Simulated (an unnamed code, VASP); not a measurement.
## Two plane-wave programs on PIr

```xyz
2
Lattice="2.9583 0.0000 0.0000 0.0000 2.9583 0.0000 0.0000 0.0000 2.9583" Properties=species:S:1:pos:R:3 pbc="T T T"
Ir    1.4791    1.4791    1.4791
P     0.0000    0.0000    0.0000
```

Alike in both runs: task single point; functional r2SCAN; k mesh 11 × 11 × 11; no spin polarisation.

|  | VASP | unnamed code |
| --- | --- | --- |
| version | VASP 6.6.1 | unnamed code |
| potentials or method | VASP PAW PBE potentials, release 64 (Ir, P) | PAW plane waves |
| plane-wave cutoff (eV) | 550 | 500 |
| occupations | fermi-dirac, width 0.1 eV | fermi-dirac |
| valence electrons in the cell | 14 | 22 |

VASP gave:

| Quantity | Value |
| --- | --- |
| pressure (GPa) | 12.4 |

**Question.** Which values does the unnamed code return?

**Answer.** Pressure (GPa): 10.9.

VASP's potentials were made for PBE, not for r2SCAN. VASP's potentials hold 14 valence electrons a cell and the unnamed code's 22, so a difference there can come from the potentials and not from the codes.

Spin-orbit coupling is off throughout.
